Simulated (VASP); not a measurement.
Crystal: Hf2Si.

```
Hf Si
1.0
    -3.25584    3.26711    2.58180
     3.26967   -3.30366    2.64569
     3.22887    3.27669   -2.62815
Hf Si
4 2
Direct
  0.83758 0.64776 0.50120
  0.34445 0.83546 0.18105
  0.16116 0.34470 0.49634
  0.64501 0.15856 0.80486
  0.76100 0.76283 0.01355
  0.25702 0.25213 0.99144
```

Base run:

* Program: VASP 6.6.1
* Functional: r2SCAN
* Potentials or basis: VASP PAW PBE potentials, release 64 (Hf_pv, Si)
* Cutoff: 520 eV
* k mesh: 6 × 6 × 4
* Occupations: gaussian, width 0.1 eV
* Spin: no spin polarisation

Its results: pressure -0.1 GPa; largest force 1.113 eV/Å.

Problem. The run is repeated on the same cell with these changes: k mesh from 6 × 6 × 4 to 1 × 1 × 1. What comes out?

Solution. Pressure -1.1 GPa; largest force 1.974 eV/Å.

Caveats: some runs use coarse meshes; the PAW data sets were made with another functional, which shifts forces and pressure a little; the stress differs along the axes, from -2 to 3 GPa (at least some runs).

Run times: of two timed runs behind this (r2SCAN single point; inputs of 6 atoms), the shorter took 28 s of wall time and the longer 11 min, on one MPI rank of AMD EPYC 9R45 (Zen 5). Launch command of the longer: `mpirun -np 1 vasp_std > vasp.out`. The hosts were shared with other jobs, which can slow a run.
